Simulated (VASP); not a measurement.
Runs of VASP 6.6.1 on SiNC2H9. The cell holds a molecule in a box, 13 atoms: a = 14.949 Å, b = 15.449 Å, c = 15.949 Å, α = 90.00°, β = 90.00°, γ = 90.00°. 

```tsv
level	potentials or basis	gap on the mesh (eV)	largest force (eV/Å)
PBE+D3(BJ)	VASP PAW PBE potentials, release 64 (Si, N, C, H)	4.39	0.07
RPBE	VASP PAW PBE potentials, release 64 (Si, N, C, H)	(a)	0.26
PBE+D4	VASP PAW PBE potentials, release 64 (Si, N, C, H)	4.39	0.07
LDA	VASP PAW LDA potentials, release 64 (Si, N, C, H)	4.34	0.67
PBE	VASP PAW PBE potentials, release 64 (Si, N, C, H)	4.39	0.06
revPBE+D3(BJ)	VASP PAW PBE potentials, release 64 (Si, N, C, H)	4.35	0.18
```

Alike in all rows: task single point; no spin polarisation; cell as given; k mesh 1 × 1 × 1; cutoff (eV) 520; smearing gaussian 0.005 eV.

Estimate the missing entries.

(a) 4.32.

Caveats: the PAW data sets were made with another functional, which shifts forces and pressure a little (at least some runs).

Time and hardware: 6 timed runs behind this (inputs of 13 atoms) needed 3.1 to 8.9 min of wall time each (median 6.9 min), on one MPI rank of Intel Xeon (Emerald Rapids) or Intel Xeon 8481C. The hosts were shared with other jobs, which can slow a run.
